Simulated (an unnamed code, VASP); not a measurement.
GaAs: VASP beside the unnamed code

```xyz
2
Lattice="2.6990 0.0000 0.0000 0.0000 5.6128 0.0000 0.0000 0.0000 2.7444" Properties=species:S:1:pos:R:3 pbc="T T T"
Ga    0.0000    2.8064    2.2635
As    0.0000    0.0000    2.2647
```

Change from the starting cell: strain +0.0300 x Voigt [0, 1, 0, 0, 0, 0], atoms carried along.

Alike in both runs: task single point; functional PBE; k mesh 22 × 12 × 22; occupations gaussian, width 0.15 eV; no spin polarisation.

|  | VASP | unnamed code |
| --- | --- | --- |
| version | VASP 6.6.1 | unnamed code |
| potentials or method | VASP PAW PBE potentials, release 64 (Ga_d, As), cutoff 520 eV | scalar-relativistic, plane waves, PAW |
| valence electrons in the cell | 18 | 28 |

```tsv
	VASP	unnamed code	unnamed code less VASP
gap on the k mesh at the Fermi level (eV)	none	none	-
pressure (GPa)	-1.4	-1.5	-0.12
traceless stress, the component that is largest in VASP (GPa)	2.22	2.19	-0.022
```

A gap of «none» marks a metal or a gap that the smearing closes. VASP's potentials hold 18 valence electrons a cell and the unnamed code's 28, so a difference there can come from the potentials and not from the codes.

Cost of the runs:

- unnamed code: 24 s of wall time on 1 thread of an AMD EPYC 9R45 (Zen 5), started by `dft run input.yaml --threads 1 --pin off --max-ram 2560MiB --backend cpu --events-out ev --progress --plain --runs-dir out`.

Each time is that of a single run on a host shared with other jobs, which can slow it. A time includes anything else that the run computed. The unnamed code was a development build.
